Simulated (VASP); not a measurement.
# B2Te (Pn-3m) in VASP: notebook

The runs below take B2Te through single point, relaxation of cell and atoms, with PBE.

Everything below comes from runs of VASP 6.6.1. Logs are shortened: lines on timing, memory, paths and dates and some standing lists are left out, and cuts for length are marked.

## Step 1: The cell of the first run

The structure is cubic, space group Pn-3m (No. 224). The conventional cell has a = 4.696 Å, b = 4.696 Å, c = 4.696 Å, α = 90.00°, β = 90.00°, γ = 90.00°. Within 2.7 Å of B (site symmetry -3m) lie 2 Te at 2.03 Å. Te (site symmetry -43m) has 4 B at 2.03 Å within 2.7 Å.

## Step 2: Single point, PBE

INCAR

```
SYSTEM = B2Te
ALGO = Normal
EDIFF = 1E-6
ENCUT = 500
GGA = PE
GGA_COMPAT = .FALSE.
ISIF = 2
ISMEAR = 0
LASPH = .TRUE.
LCHARG = .TRUE.
LELF = .TRUE.
LREAL = .FALSE.
LVHAR = .TRUE.
LWAVE = .FALSE.
NBANDS = 21
NELM = 120
PREC = Accurate
SIGMA = 0.1
```

KPOINTS

```
k-points
0
G
  4 4 4
  0 0 0
```

POSCAR

```
B2Te
1.0
    4.6962413650      0.0000000000      0.0000000000
    0.0000000000      4.6962413650      0.0000000000
    0.0000000000      0.0000000000      4.6962413650
B Te
4 2
Direct
    0.2500000000      0.2500000000      0.2500000000
    0.2500000000      0.7500000000      0.7500000000
    0.7500000000      0.7500000000      0.2500000000
    0.7500000000      0.2500000000      0.7500000000
    0.0000000000      0.0000000000      0.0000000000
    0.5000000000      0.5000000000      0.5000000000
```

Potentials or basis: VASP PAW PBE potentials, release 64 (B, Te).

On the command line:

```console
> cat potpaw_PBE.64/B/POTCAR potpaw_PBE.64/Te/POTCAR > POTCAR
> mpirun -np 1 vasp_std > vasp.out
```

OUTCAR:

```text
SYSTEM = B2Te
   EDIFF = 1E-6
   ENCUT = 500
   GGA = PE
   ISIF = 2
   ISMEAR = 0
   LASPH = .TRUE.
   LREAL = .FALSE.
   NELM = 120
   PREC = Accurate

 ion  position               nearest neighbor table
   1  0.250  0.250  0.250-   5 2.03   6 2.03
   2  0.250  0.750  0.750-   5 2.03   6 2.03
   3  0.750  0.750  0.250-   5 2.03   6 2.03
   4  0.750  0.250  0.750-   5 2.03   6 2.03
   5  0.000  0.000  0.000-   1 2.03   2 2.03   3 2.03   4 2.03
   6  0.500  0.500  0.500-   1 2.03   2 2.03   3 2.03   4 2.03

  LATTYP: Found a simple cubic cell.
 ALAT       =     4.6962413650

  Lattice vectors:

 A1 = (   4.6962413650,   0.0000000000,   0.0000000000)
 A2 = (   0.0000000000,   4.6962413650,   0.0000000000)
 A3 = (   0.0000000000,   0.0000000000,   4.6962413650)

Analysis of symmetry for initial positions (statically):
=====================================================================
 Subroutine PRICEL returns:
 Original cell was already a primitive cell.

 Routine SETGRP: Setting up the symmetry group for a
 simple cubic supercell.

 Subroutine GETGRP returns: Found 48 space group operations
 (whereof 24 operations were pure point group operations)
 out of a pool of 48 trial point group operations.

The static configuration has the point symmetry T_d .
 The point group associated with its full space group is O_h .

Analysis of symmetry for dynamics (positions and initial velocities):
=====================================================================
 Subroutine PRICEL returns:
 Original cell was already a primitive cell.

 Routine SETGRP: Setting up the symmetry group for a
 simple cubic supercell.

 Subroutine GETGRP returns: Found 48 space group operations
 (whereof 24 operations were pure point group operations)
 out of a pool of 48 trial point group operations.

The dynamic configuration has the point symmetry T_d .
 The point group associated with its full space group is O_h .

 Subroutine INISYM returns: Found 48 space group operations
 (whereof 24 operations are pure point group operations),
 and found     1 'primitive' translations

----------------------------------------------------------------------------------------

                                     Primitive cell

  volume of cell :     103.5741

  direct lattice vectors                    reciprocal lattice vectors
     4.696241365  0.000000000  0.000000000     0.212936245  0.000000000  0.000000000
     0.000000000  4.696241365  0.000000000     0.000000000  0.212936245  0.000000000
[... 82 lines left out ...]
   IBRION =     -1    ionic relax: 0-MD 1-quasi-New 2-CG
   NFREE  =      0    steps in history (QN), initial steepest desc. (CG)
   ISIF   =      2    stress and relaxation
   ISYM   =      2    0-nonsym 1-usesym 2-fastsym
   POTIM  = 0.5000    time-step for ionic-motion
   TEBEG  =    0.0;   TEEND  =   0.0 temperature during run
   PSTRESS=    0.0 pullay stress
   NELECT =      24.0000    total number of electrons
   NUPDOWN=      -1.0000    fix difference up-down
   EMIN   =  10.00;   EMAX   =-10.00  energy-range for DOS
   EFERMI =   0.00;   METHOD = LEGACY
   ISMEAR =     0;   SIGMA  =   0.10  broadening in eV -4-tet -1-fermi 0-gaus
   EFERMI_NEDOS =   21; number of points for ismear=-14 and -15
   IALGO  =     38    algorithm
   IMIX   =      4    mixing-type and parameters
     AMIX     =   0.40;   BMIX     =  1.00
     AMIX_MAG =   1.60;   BMIX_MAG =  1.00
  volume/ion in A,a.u.               =      17.26       116.49
  Fermi-wavevector in a.u.,A,eV,Ry     =   1.005530  1.900175 13.756710  1.011090
  Thomas-Fermi vector in A             =   2.138215
   LORBIT       =      0    0 simple, 1 ext, 2 COOP (PROOUT), +10 PAW based schemes
   GGA     = PE    functional components
   LHFCALC =     F    Hartree Fock is set to
   AEXX    =    0.0000 exact exchange contribution
   IVDW    =     0    specifies the selected vdW correction
   LEPSILON=     F    determine dielectric tensor
   LRPA    =     F    only Hartree local field effects (RPA)
 non-spin polarized calculation
 Gauss-broadening in eV      SIGMA  =   0.10
  energy-cutoff  :      500.00
  volume of cell :      103.57
 maximum number of plane-waves:      2666
 NGX is ok and might be reduce to    36

 number of electron      24.0000000 magnetization

 Free energy of the ion-electron system (eV)
  ---------------------------------------------------
  ext. energy  EPLUGINS =         0.00000000
  ---------------------------------------------------
  free energy    TOTEN  =       -17.72992283 eV

  energy without entropy =      -17.71156629  energy(sigma->0) =      -17.72074456

 E-fermi :   6.0199     XC(G=0):  -9.7762

 val. band max:        6.0048348700   @ k =   0.5000   0.5000   0.2500
 cond. band min:       6.1273906265   @ k =   0.2500   0.2500   0.0000
 fundamental gap:      0.1225557565
 Fermi energy:         6.0199480208

 k-point     1 :       0.0000    0.0000    0.0000
  band No.  band energies     occupation
      1      -9.5371      2.00000
      2      -8.0105      2.00000
      3      -2.1976      2.00000
      4      -2.1976      2.00000
      5      -2.1976      2.00000
      6       0.2560      2.00000
[... 229 lines left out ...]
     20       9.5391      0.00000
     21      14.4019      0.00000

------------------------ aborting loop because EDIFF is reached ----------------------------------------

  FORCE on cell =-STRESS in cart. coord.  units (eV):
  Direction    XX          YY          ZZ          XY          YZ          ZX
  --------------------------------------------------------------------------------------
  -------------------------------------------------------------------------------------
  Total        7.7379852      7.7379852      7.7379852     -0.0000000     -0.0000000     -0.0000000
  in kB      119.6980971    119.6980971    119.6980971     -0.0000000     -0.0000000     -0.0000000
  external PRESSURE =     119.6980971 kB  Pullay stress =       0.0000000 kB

 VOLUME and BASIS-vectors are now :
 -----------------------------------------------------------------------------
  energy-cutoff  :      500.00
  volume of cell :      103.57
      direct lattice vectors                 reciprocal lattice vectors
     4.696241365  0.000000000  0.000000000     0.212936245  0.000000000  0.000000000
     0.000000000  4.696241365  0.000000000     0.000000000  0.212936245  0.000000000
     0.000000000  0.000000000  4.696241365     0.000000000  0.000000000  0.212936245

 POSITION                                       TOTAL-FORCE (eV/Angst)
 -----------------------------------------------------------------------------------
      1.17406      1.17406      1.17406         0.000000      0.000000      0.000000
      1.17406      3.52218      3.52218         0.000000      0.000000      0.000000
      3.52218      3.52218      1.17406         0.000000     -0.000000     -0.000000
      3.52218      1.17406      3.52218        -0.000000     -0.000000      0.000000
      0.00000      0.00000      0.00000         0.000000     -0.000000     -0.000000
      2.34812      2.34812      2.34812         0.000000     -0.000000     -0.000000
 -----------------------------------------------------------------------------------
    total drift:                                0.000000      0.000000      0.000000

  FREE ENERGIE OF THE ION-ELECTRON SYSTEM (eV)
  ---------------------------------------------------
  free  energy   TOTEN  =       -17.7299228262 eV

  energy  without entropy=      -17.7115662926  energy(sigma->0) =      -17.72074456
```

stdout:

```text
POSCAR found type information on POSCAR B Te
 POSCAR found :  2 types and       6 ions
 scaLAPACK will be used
 LDA part: xc-table for (Slater+PW92), standard interpolation
 POSCAR, INCAR and KPOINTS ok, starting setup
 FFT: planning ... GRIDC
 FFT: planning ... GRID_SOFT
 FFT: planning ... GRID
 WAVECAR not read
 entering main loop
```

It took 32 s on 1 thread of Intel Xeon 8259CL, shared host; peak memory 0.21 GiB.

What came out:

- Free energy: -17.7299 eV
- Pressure: 12.0 GPa
- Band gap on the k mesh: zero (bands 12 and 13 overlap by 1.92 eV)

Levels at points of the mesh, in eV from the Fermi level:
```
           k point  band 8  band 9  band 10  band 11  band 12  band 13  band 14  band 15  band 16  band 17
(0.00, 0.00, 0.00)   -5.76   -2.92    -2.92    -0.66     0.72     0.72     0.72     1.91     1.91     1.91
(0.50, 0.00, 0.00)   -6.16   -1.60    -1.60    -0.20    -0.20     0.16     0.16     0.40     0.40     2.50
(0.50, 0.50, 0.00)   -5.74   -2.08    -2.08    -1.81    -1.81     0.88     0.88     1.86     1.86     4.13
(0.50, 0.50, 0.50)   -7.15   -1.02    -1.02    -1.02     1.71     1.71     2.22     2.22     2.22     2.33
```

Caveat: the cell stands under pressure; spin-orbit coupling is left out, which moves the levels of the heavy elements.

[end of part 1 of 3]

The gap in the log of VASP goes by the Fermi energy; the results here count the filled bands.